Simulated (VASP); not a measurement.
HfN: single point with LDA

Crystal: HfN.

```
CELL_PARAMETERS angstrom
0.00000 2.25586 2.25586
2.25586 0.00000 2.25586
2.25586 2.25586 0.00000
ATOMIC_POSITIONS crystal
Hf 0.00000 0.00000 0.00000
N 0.50000 0.50000 0.50000
```

```
Program                : VASP 6.6.1
Task                   : single point
Functional             : LDA
Potentials or basis    : VASP PAW LDA potentials, release 64 (Hf_pv, N)
Cutoff                 : 600 eV
k mesh                 : 8 × 8 × 8
Occupations            : gaussian, width 0.1 eV
Spin                   : no spin polarisation
Dipole correction      : no
Further INCAR settings : ALGO = Normal; EDIFF = 1e-06; NBANDS = 14
```

The pressure is -9.3 GPa and the band gap on the k mesh is zero (an odd number of electrons rules out a gap without spin polarisation).

Levels at points of the mesh, in eV from the Fermi level:
```
           k point  band 6  band 7  band 8  band 9  band 10  band 11
(0.00, 0.00, 0.00)   -2.93   -2.93   -0.38   -0.38    -0.38     1.93
(0.50, 0.00, 0.00)   -6.15   -6.15    3.31    3.69     3.69     4.59
(0.50, 0.50, 0.00)   -3.83   -3.58   -3.58    4.07     5.53     5.53
```

Wall time 20 s on 1 thread of Intel Xeon 8481C, on a shared host, peak memory 0.15 GiB.

Caveat: the cell stands under tension; spin-orbit coupling is left out, which moves the levels of the heavy elements; an odd number of electrons without spin polarisation forces a metal; a magnetic or distorted state may lie lower.
